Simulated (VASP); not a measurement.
# ScAl2P3 (R-3m) in VASP: a series of runs

ScAl2P3 is run at these levels: PBE; tasks: single point, relaxation of cell and atoms.

Program: VASP 6.6.1. These are calculated values, not measurements. Logs are shortened: lines on timing, memory, paths and dates and some standing lists are left out, and cuts for length are marked.

### 1 The cell of the first run

Symmetry: R-3m, No. 166, trigonal system. The conventional cell has a = 5.418 Å, b = 5.418 Å, c = 12.059 Å, α = 90.00°, β = 90.00°, γ = 120.00°. Within 3.4 Å of Sc (site symmetry -3m) lie 6 P at 2.55 Å and 6 Al at 3.16 Å. Al (site symmetry 3m) has 9 P at 2.88 to 3.14 Å and 3 Sc at 3.16 Å and 4 Al at 3.19 to 3.24 Å within 3.8 Å. P (site symmetry 2/m) has 2 Sc at 2.55 Å and 4 P at 2.71 Å and 6 Al at 2.88 to 3.14 Å within 3.4 Å.

The cell was generated, and may not be a known phase.

### 2 Single point, PBE

INCAR

```
PREC = Accurate ; ENCUT = 520
EDIFF = 1E-7 ; ISMEAR = 0
SIGMA = 0.1 ; LREAL = False
LASPH = True ; NELM = 60
ALGO = Normal ; ISIF = 2
LWAVE = False ; LCHARG = False
GGA = PE ; NBANDS = 25
```

KPOINTS

```
Automatic mesh
0
Gamma
  6 6 6
```

POSCAR

```
ScAl2P3
1.0
    2.7091261843      1.5641147303      4.0196905044
   -2.7091261843      1.5641147303      4.0196905044
    0.0000000000     -3.1282294650      4.0196905027
Sc Al P
1 2 3
Direct
    0.5000000000      0.5000000000      0.5000000000
    0.1324604186      0.1324604186      0.1324604186
    0.8675395814      0.8675395814      0.8675395814
    0.5000000000      0.0000000000      0.5000000000
    0.0000000000      0.5000000000      0.5000000000
    0.5000000000      0.5000000000      0.0000000000
```

Potentials or basis: VASP PAW PBE potentials, release 64 (Sc_sv, Al, P).

Launch:

```bash
cat potpaw_PBE.64/Sc_sv/POTCAR potpaw_PBE.64/Al/POTCAR potpaw_PBE.64/P/POTCAR > POTCAR
mpirun -np 1 vasp_std > vasp.out
```

OUTCAR:

```text
PREC = Accurate
   ENCUT = 520
   EDIFF = 1E-7
   ISMEAR = 0
   LREAL = False
   LASPH = True
   NELM = 60
   ISIF = 2
   GGA = PE

 ion  position               nearest neighbor table
   1  0.500  0.500  0.500-   4 2.55   5 2.55   4 2.55   5 2.55   6 2.55   6 2.55   3 3.16   2 3.16
                             3 3.16   2 3.16   3 3.16   2 3.16
   2  0.132  0.132  0.132-   6 2.88   5 2.88   4 2.88   5 3.14   4 3.14   4 3.14   5 3.14   6 3.14
                             6 3.14   1 3.16   1 3.16   1 3.16   3 3.19   3 3.24   3 3.24   3 3.24
   3  0.868  0.868  0.868-   6 2.88   5 2.88   4 2.88   5 3.14   4 3.14   5 3.14   4 3.14   6 3.14
                             6 3.14   1 3.16   1 3.16   1 3.16   2 3.19   2 3.24   2 3.24   2 3.24
   4  0.500  0.000  0.500-   1 2.55   1 2.55   6 2.71   6 2.71   5 2.71   5 2.71   3 2.88   2 2.88
                             3 3.14   2 3.14   2 3.14   3 3.14
   5  0.000  0.500  0.500-   1 2.55   1 2.55   6 2.71   6 2.71   4 2.71   4 2.71   3 2.88   2 2.88
                             2 3.14   3 3.14   2 3.14   3 3.14
   6  0.500  0.500  0.000-   1 2.55   1 2.55   4 2.71   5 2.71   4 2.71   5 2.71   3 2.88   2 2.88
                             3 3.14   2 3.14   3 3.14   2 3.14

  LATTYP: Found a trigonal (rhomboedric) cell.
 ALAT       =     5.0934989274
 COS(alpha) =     0.4342090125

  Lattice vectors:

 A1 = (   2.7091261843,   1.5641147303,   4.0196905044)
 A2 = (  -2.7091261843,   1.5641147303,   4.0196905044)
 A3 = (   0.0000000000,  -3.1282294650,   4.0196905027)

Analysis of symmetry for initial positions (statically):
=====================================================================
 Subroutine PRICEL returns:
 Original cell was already a primitive cell.

 Routine SETGRP: Setting up the symmetry group for a
 trigonal (rhombohedral) supercell.

 Subroutine GETGRP returns: Found 12 space group operations
 (whereof 12 operations were pure point group operations)
 out of a pool of 12 trial point group operations.

The static configuration has the point symmetry D_3d.

Analysis of symmetry for dynamics (positions and initial velocities):
=====================================================================
 Subroutine PRICEL returns:
 Original cell was already a primitive cell.

 Routine SETGRP: Setting up the symmetry group for a
 trigonal (rhombohedral) supercell.

 Subroutine GETGRP returns: Found 12 space group operations
 (whereof 12 operations were pure point group operations)
 out of a pool of 12 trial point group operations.

The dynamic configuration has the point symmetry D_3d.

 Subroutine INISYM returns: Found 12 space group operations
 (whereof 12 operations are pure point group operations),
 and found     1 'primitive' translations

----------------------------------------------------------------------------------------

                                     Primitive cell

  volume of cell :     102.1978

  direct lattice vectors                    reciprocal lattice vectors
     2.709126184  1.564114730  4.019690504     0.184561355  0.106556548  0.082925124
    -2.709126184  1.564114730  4.019690504    -0.184561355  0.106556548  0.082925124
     0.000000000 -3.128229465  4.019690503     0.000000000 -0.213113096  0.082925124

  length of vectors
     5.093498927  5.093498927  5.093498927     0.228678307  0.228678307  0.228678307

  position of ions in fractional coordinates (direct lattice)
     0.500000000  0.500000000  0.500000000
     0.132460419  0.132460419  0.132460419
     0.867539581  0.867539581  0.867539581
     0.500000000  1.000000000  0.500000000
     1.000000000  0.500000000  0.500000000
     0.500000000  0.500000000  0.000000000

  ion indices of the primitive-cell ions
   primitive index   ion index
                 1           1
                 2           2
                 3           3
                 4           4
                 5           5
                 6           6

----------------------------------------------------------------------------------------

 KPOINTS: Automatic mesh

Automatic generation of k-mesh.
 Grid dimensions read from file:
 generate k-points for:    6    6    6

 Generating k-lattice:

  Cartesian coordinates                     Fractional coordinates (reciprocal lattice)
     0.030760226  0.017759425  0.013820854     0.166666667 -0.000000000 -0.000000000
    -0.030760226  0.017759425  0.013820854    -0.000000000  0.166666667 -0.000000000
     0.000000000 -0.035518849  0.013820854     0.000000000  0.000000000  0.166666667

  Length of vectors
     0.038113051  0.038113051  0.038113051

  Shift w.r.t. Gamma in fractional coordinates (k-lattice)
     0.000000000  0.000000000  0.000000000

 Subroutine IBZKPT returns following result:
 ===========================================

 Found     32 irreducible k-points:

 Following reciprocal coordinates:
            Coordinates               Weight
  0.000000  0.000000  0.000000      1.000000
  0.166667 -0.000000  0.000000      6.000000
  0.333333  0.000000  0.000000      6.000000
  0.500000 -0.000000  0.000000      3.000000
  0.166667  0.166667  0.000000      6.000000
  0.333333  0.166667  0.000000     12.000000
[... 16 lines left out ...]
  0.500000  0.500000  0.166667      6.000000
 -0.333333  0.500000  0.166667     12.000000
 [... further k-points ...]
   k-points           NKPTS =     32   k-points in BZ     NKDIM =     32   number of bands    NBANDS=     25
   number of dos      NEDOS =    301   number of ions     NIONS =      6
   total plane-waves  NPLWV =  64000
   dimension x,y,z NGX =    40 NGY =   40 NGZ =   40
   dimension x,y,z NGXF=    80 NGYF=   80 NGZF=   80
   ions per type =               1   2   3
   NGX,Y,Z   is equivalent  to a cutoff of  13.06, 13.06, 13.06 a.u.
   NGXF,Y,Z  is equivalent  to a cutoff of  26.11, 26.11, 26.11 a.u.
 SYSTEM =  unknown system
   PREC   = accura    normal or accurate (medium, high low for compatibility)
   ISTART =      0    job   : 0-new  1-cont  2-samecut
   ICHARG =      2    charge: 1-file 2-atom 10-const
   ISPIN  =      1    spin polarized calculation?
   LNONCOLLINEAR =      F non collinear calculations
   LSORBIT =      F    spin-orbit coupling
   LASPH  =      T    aspherical Exc in radial PAW
   ENCUT  =  520.0 eV  38.22 Ry    6.18 a.u.   9.47  9.47  9.47*2*pi/ulx,y,z
   NELM   =     60;   NELMIN=  2; NELMDL= -5     # of ELM steps
   EDIFF  = 0.1E-06   stopping-criterion for ELM
   LREAL  =      F    real-space projection
   EDIFFG = 0.1E-05   stopping-criterion for IOM
   NSW    =      0    number of steps for IOM
   IBRION =     -1    ionic relax: 0-MD 1-quasi-New 2-CG
   NFREE  =      0    steps in history (QN), initial steepest desc. (CG)
   ISIF   =      2    stress and relaxation
   ISYM   =      2    0-nonsym 1-usesym 2-fastsym
   POTIM  = 0.5000    time-step for ionic-motion
   TEBEG  =    0.0;   TEEND  =   0.0 temperature during run
   PSTRESS=    0.0 pullay stress
   NELECT =      32.0000    total number of electrons
   NUPDOWN=      -1.0000    fix difference up-down
   EMIN   =  10.00;   EMAX   =-10.00  energy-range for DOS
   EFERMI =   0.00;   METHOD = LEGACY
   ISMEAR =     0;   SIGMA  =   0.10  broadening in eV -4-tet -1-fermi 0-gaus
   EFERMI_NEDOS =   21; number of points for ismear=-14 and -15
   IALGO  =     38    algorithm
   IMIX   =      4    mixing-type and parameters
     AMIX     =   0.40;   BMIX     =  1.00
     AMIX_MAG =   1.60;   BMIX_MAG =  1.00
  volume/ion in A,a.u.               =      17.03       114.94
  Fermi-wavevector in a.u.,A,eV,Ry     =   1.111674  2.100760 16.814350  1.235820
  Thomas-Fermi vector in A             =   2.248240
   LORBIT       =      0    0 simple, 1 ext, 2 COOP (PROOUT), +10 PAW based schemes
   GGA     = PE    functional components
   LHFCALC =     F    Hartree Fock is set to
   AEXX    =    0.0000 exact exchange contribution
   IVDW    =     0    specifies the selected vdW correction
   LEPSILON=     F    determine dielectric tensor
   LRPA    =     F    only Hartree local field effects (RPA)
 non-spin polarized calculation
 Gauss-broadening in eV      SIGMA  =   0.10
  energy-cutoff  :      520.00
  volume of cell :      102.20
 maximum number of plane-waves:      2776
 NGX is ok and might be reduce to    40

 number of electron      31.9999999 magnetization

 Free energy of the ion-electron system (eV)
  ---------------------------------------------------
  ext. energy  EPLUGINS =         0.00000000
  ---------------------------------------------------
  free energy    TOTEN  =       -30.42122533 eV

  energy without entropy =      -30.40809575  energy(sigma->0) =      -30.41466054

 E-fermi :   7.5961     XC(G=0): -10.5930

 val. band max:        7.5636594514   @ k =   0.5000   0.5000   0.1667
 cond. band min:       7.6487592563   @ k =  -0.3333   0.3333   0.3333
 fundamental gap:      0.0850998049
 Fermi energy:         7.5961158787

 k-point     1 :       0.0000    0.0000    0.0000
  band No.  band energies     occupation
      1     -41.3501      2.00000
      2     -20.1640      2.00000
      3     -20.0799      2.00000
      4     -20.0799      2.00000
      5      -6.2058      2.00000
      6      -1.5389      2.00000
[... 17 lines left out ...]
     24      11.3255      0.00000
     25      11.3257      0.00000

 k-point     2 :       0.1667   -0.0000    0.0000
  band No.  band energies     occupation
      1     -41.3500      2.00000
      2     -20.1654      2.00000
      3     -20.0812      2.00000
      4     -20.0800      2.00000
      5      -6.0268      2.00000
      6      -2.1851      2.00000
[... 17 lines left out ...]
     24      11.2250      0.00000
     25      11.2508      0.00000
[... 586 lines left out ...]
     24      11.2235      0.00000
     25      12.0146      0.00000

 k-point    24 :      -0.3333    0.5000    0.1667
  band No.  band energies     occupation
      1     -41.3497      2.00000
      2     -20.1756      2.00000
      3     -20.0844      2.00000
      4     -20.0831      2.00000
      5      -4.5820      2.00000
      6      -3.9191      2.00000
[... 17 lines left out ...]
     24      11.3118      0.00000
     25      12.0156      0.00000

 [... further k-points ...]

------------------------ aborting loop because EDIFF is reached ----------------------------------------

  FORCE on cell =-STRESS in cart. coord.  units (eV):
  Direction    XX          YY          ZZ          XY          YZ          ZX
  --------------------------------------------------------------------------------------
  -------------------------------------------------------------------------------------
  Total        0.0817175      0.0817175      0.0605247      0.0000000      0.0000000      0.0000000
  in kB        1.2811019      1.2811019      0.9488584      0.0000000      0.0000000      0.0000000
  external PRESSURE =       1.1703541 kB  Pullay stress =       0.0000000 kB

 VOLUME and BASIS-vectors are now :
 -----------------------------------------------------------------------------
  energy-cutoff  :      520.00
  volume of cell :      102.20
      direct lattice vectors                 reciprocal lattice vectors
     2.709126184  1.564114730  4.019690504     0.184561355  0.106556548  0.082925124
    -2.709126184  1.564114730  4.019690504    -0.184561355  0.106556548  0.082925124
     0.000000000 -3.128229465  4.019690503     0.000000000 -0.213113096  0.082925124

 POSITION                                       TOTAL-FORCE (eV/Angst)
 -----------------------------------------------------------------------------------
      0.00000     -0.00000      6.02954        -0.000000      0.000000     -0.000000
      0.00000     -0.00000      1.59735         0.000000      0.000000     -0.035117
      0.00000     -0.00000     10.46172         0.000000     -0.000000      0.035117
      1.35456     -0.78206      4.01969        -0.000000      0.000000     -0.000000
     -1.35456     -0.78206      4.01969        -0.000000      0.000000      0.000000
      0.00000      1.56411      4.01969         0.000000      0.000000     -0.000000
 -----------------------------------------------------------------------------------
    total drift:                               -0.000000      0.000000     -0.000000

  FREE ENERGIE OF THE ION-ELECTRON SYSTEM (eV)
  ---------------------------------------------------
  free  energy   TOTEN  =       -30.4212253296 eV

  energy  without entropy=      -30.4080957533  energy(sigma->0) =      -30.41466054
```

It took 78 s on 1 thread of Intel Xeon 6975P-C (Granite Rapids), shared host; peak memory 0.27 GiB.

What came out:

| Item | Value |
| --- | --- |
| Free energy | -30.4212 eV |
| Pressure | 0.1 GPa |
| Largest force | 0.035 eV/Å |
| Band gap on the k mesh | zero (bands 16 and 17 overlap by 2.33 eV) |

Forces on the atoms (eV/Å):
```
Sc   0.000  0.000  0.000
Al   0.000  0.000 -0.035
Al   0.000  0.000  0.035
P    0.000  0.000  0.000
P    0.000  0.000  0.000
P    0.000  0.000  0.000
```

Levels at points of the mesh, in eV from the Fermi level:
```
           k point  band 13  band 14  band 15  band 16  band 17  band 18  band 19  band 20
(0.00, 0.00, 0.00)    -2.15    -2.15    -1.63    -1.63    -0.82    -0.44     2.61     2.85
(0.50, 0.00, 0.00)    -2.69    -2.52    -2.22    -1.69     0.56     1.05     2.24     2.60
(0.50, 0.50, 0.00)    -2.11    -1.99    -1.42     0.69     0.87     1.22     1.56     1.81
(0.50, 0.50, 0.50)    -3.01    -3.01     0.96     1.45     2.09     2.09     2.50     2.50
```

### 3 Single point, PBE

This run uses another cell than the first one, of 18.01 Å³/atom.

INCAR

```
SYSTEM = ScAl2P3
ALGO = Normal
EDIFF = 1E-7
ENCUT = 520
GGA = PE
ISIF = 2
ISMEAR = 0
LASPH = .True.
LCHARG = .False.
LREAL = .False.
LWAVE = .False.
NBANDS = 25
NELM = 80
PREC = Accurate
SIGMA = 0.1
```

KPOINTS

```
k-points
0
Gamma
  6 6 6
  0 0 0
```

POSCAR

```
ScAl2P3
1.0
    2.6432176700      1.5260624300      4.4646509700
   -2.6432176700      1.5260624300      4.4646509700
    0.0000000000     -3.0521248700      4.4646509700
Sc Al P
1 2 3
Direct
    0.5000000000      0.5000000000      0.5000000000
    0.1226730000      0.1226730000      0.1226730000
    0.8773270000      0.8773270000      0.8773270000
    0.5000000000      0.0000000000      0.5000000000
    0.0000000000      0.5000000000      0.5000000000
    0.5000000000      0.5000000000      0.0000000000
```

Potentials or basis: VASP PAW PBE potentials, release 64 (Sc_sv, Al, P).

Launch:

```bash
cat potpaw_PBE.64/Sc_sv/POTCAR potpaw_PBE.64/Al/POTCAR potpaw_PBE.64/P/POTCAR > POTCAR
mpirun -np 1 vasp_std > vasp.out
```

Wall time 82 s (1 thread of Intel Xeon 6975P-C (Granite Rapids), shared host); peak memory 0.27 GiB.

Results (log left out):

| Item | Value |
| --- | --- |
| Free energy | -30.1606 eV |
| Pressure | -4.6 GPa |
| Largest force | 0.065 eV/Å |
| Band gap on the k mesh | zero (bands 16 and 17 overlap by 2.46 eV) |

Forces on the atoms (eV/Å):
```
Sc   0.000  0.000  0.000
Al   0.000  0.000  0.065
Al   0.000  0.000 -0.065
P    0.000  0.000  0.000
P    0.000  0.000  0.000
P    0.000  0.000  0.000
```

Stress tensor (GPa, compression positive):
```
-3.86  0.00  0.00
 0.00 -3.86  0.00
 0.00  0.00 -6.01
```

Levels at points of the mesh, in eV from the Fermi level:
```csv
k point,band 12,band 13,band 14,band 15,band 16,band 17,band 18,band 19,band 20,band 21
"(0.00, 0.00, 0.00)",-4.64,-1.65,-1.65,-1.61,-1.61,-1.12,-0.75,1.68,2.21,2.21
"(0.50, 0.00, 0.00)",-3.09,-2.22,-2.10,-2.08,-1.45,-0.33,0.61,1.72,2.03,2.37
"(0.50, 0.50, 0.00)",-2.40,-1.82,-1.51,-1.17,0.14,0.16,0.90,1.04,1.22,1.91
"(0.50, 0.50, 0.50)",-3.41,-2.56,-2.56,-0.37,1.30,1.30,1.30,1.61,1.61,3.63
```

Caveat: the cell stands under tension.

[end of part 1 of 2]

The gap in the log of VASP goes by the Fermi energy; the results here count the filled bands.